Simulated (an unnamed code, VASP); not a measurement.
## One calculation of PbS, two programs

Contents of INCAR:

```
PREC     = Accurate       # precision mode
ENCUT    = 520            # plane-wave cutoff, eV
EDIFF    = 1E-7           # SCF threshold, eV
ISMEAR   = 0              # smearing method
SIGMA    = 0.05           # smearing width, eV
LREAL    = False          # projectors in reciprocal space
LASPH    = True           # aspherical terms in the spheres
NELM     = 150            # most SCF steps
ALGO     = Normal         # electronic algorithm
ISIF     = 2              # what is computed and relaxed
LWAVE    = False          # write WAVECAR
LCHARG   = False          # write CHGCAR
MAGMOM   = 0 0 0 0 0 0 0 0 0 0 0 0 # initial moments
LORBIT   = 11             # projections on sites
LSORBIT  = True           # spin-orbit coupling
GGA_COMPAT= False        
LORBMOM  = True         
GGA      = PE             # functional
NBANDS   = 54             # bands
KPAR     = 2
```

File KPOINTS:

```
regular mesh
0
Gamma
  6 6 4
```

The input POSCAR:

```
PbS
1.0
    3.0010578035     -3.0036760374     -0.0001027156
    3.0010578035      3.0036760374     -0.0001027156
   -1.1027019918      0.0000000000     11.0770429180
Pb S
2 2
Direct
    0.7734373237      0.7734373237      0.6269512886
    0.2265626763      0.2265626763      0.3730487114
    0.2712708833      0.2712708833      0.6159437421
    0.7287291167      0.7287291167      0.3840562579
```

Input for the unnamed code:

```yaml
crystal:
  lattice:
    - [3.0010578035, -3.0036760374, -0.0001027156]
    - [3.0010578035, 3.0036760374, -0.0001027156]
    - [-1.1027019918, 0.0, 11.077042918]
  atoms:
    - { symbol: Pb, position: [0.7734373237, 0.7734373237, 0.6269512886] }
    - { symbol: Pb, position: [0.2265626763, 0.2265626763, 0.3730487114] }
    - { symbol: S, position: [0.2712708833, 0.2712708833, 0.6159437421] }
    - { symbol: S, position: [0.7287291167, 0.7287291167, 0.3840562579] }
basis:
  ecutwfc: 420
  ecutrho_ratio: 4
kpoints:
  mp_grid: { grid: [6, 6, 4] }
  band_path:
    path:
      - [[0.0, 0.0, 0.0], [0.0, 0.0, 0.5], [-0.48940653, 0.48940653, 0.5]]
      - [[-0.51059347, -0.48940653, 0.5], [-0.5, -0.5, 0.5], [0.0, 0.0, 0.0], [-0.5, 0.5, 0.0]]
      - [[-0.5, 0.0, 0.5], [0.0, 0.0, 0.0], [-0.5, 0.0, 0.0]]
    npoints: 10
hamiltonian:
  xc: pbe
scf:
  occupations: { method: gaussian, width: 0.05 }
output:
  forces: true
  stress: true
  eigenvalues: true
  populations: true
  eigenstates:
    nscf_kmesh: { grid: [10, 10, 4] }
    de_dk: true
    e_range: [-2.5, 4.363087627015]
  write_density: true
  write_potential: true
  elf: true
  volumetric_format: npy
magnetization:
  noncollinear: true
  spin_orbit: true
```

Alike in both runs: task single point; functional PBE; k mesh 6 × 6 × 4; occupations gaussian, width 0.05 eV; non-collinear spin, spin-orbit coupling.

|  | VASP | unnamed code |
| --- | --- | --- |
| version | VASP 6.6.1 | unnamed code |
| potentials or method | VASP PAW PBE potentials, release 64 (Pb_d, S) | plane waves, PAW |
| plane-wave cutoff (eV) | 520 | 420 |
| valence electrons in the cell | 40 | 40 |

```csv
,VASP,unnamed code,unnamed code less VASP
rms of the force components (eV/Å),0.024,0.036,+0.0119
```

Atom by atom the forces differ by 0.012 eV/Å (rms over components). The functional is the same, so the differences come from potentials, cutoffs and numerics. The unnamed code's warnings: xc potential rough in thin density.

Time and hardware:

- unnamed code: 28 s of wall time on 8 threads of an Intel Xeon 6975P-C (Granite Rapids), started by `dft run input.yaml --threads 8 --pin off --max-ram 15360MiB --backend cpu --events-out ev --progress --plain --runs-dir out`.

Each run was timed once on a shared host, so it is rough. A time includes anything else that the run computed. The unnamed code was a development build.
